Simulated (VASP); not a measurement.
Input of a VASP 6.6.1 run:

The input INCAR:

```
ALGO = Normal
EDIFF = 1E-6
ENCUT = 500
GGA = PE
GGA_COMPAT = F
ISIF = 2
ISMEAR = -1
LASPH = T
LCHARG = F
LORBIT = 11
LORBMOM = T
LREAL = F
LSORBIT = T
LWAVE = F
MAGMOM = 0 0 0 0 0 0
NBANDS = 30
NELM = 200
PREC = Accurate
SIGMA = 0.02
```

The input KPOINTS:

```
k-points
0
Gamma
  4 4 4
```

The input POSCAR:

```
InAs
1.0
    0.0000000000      3.0545904669      3.0545904669
    3.0545904669      0.0000000000      3.0545904669
    3.0545904669      3.0545904669      0.0000000000
In As
1 1
Direct
    0.0000000000      0.0000000000      0.0000000000
    0.2500000000      0.2500000000      0.2500000000
```

Potentials or basis: VASP PAW PBE potentials, release 64 (In_d, As).

Launch:

```bash
$ cat potpaw_PBE.64/In_d/POTCAR potpaw_PBE.64/As/POTCAR > POTCAR
$ mpirun -np 1 vasp_ncl > vasp.out
```

Q: Predict the net moment.

A: 0.00 μB per cell.

Q: Predict the pressure.

A: 2.6 GPa.

Moments on the atoms (μB; x, y, z):
```
In  0.00 0.00 0.00
As  0.00 0.00 0.00
```

Caveat: the k points lie up to 0.45 Å⁻¹ apart.

Time and hardware: the PBE single point with spin-orbit coupling behind this (2 atoms in its input) took 40 s (wall time) on one MPI rank of Intel Xeon 8481C. The host was shared with other jobs, which can slow a run.
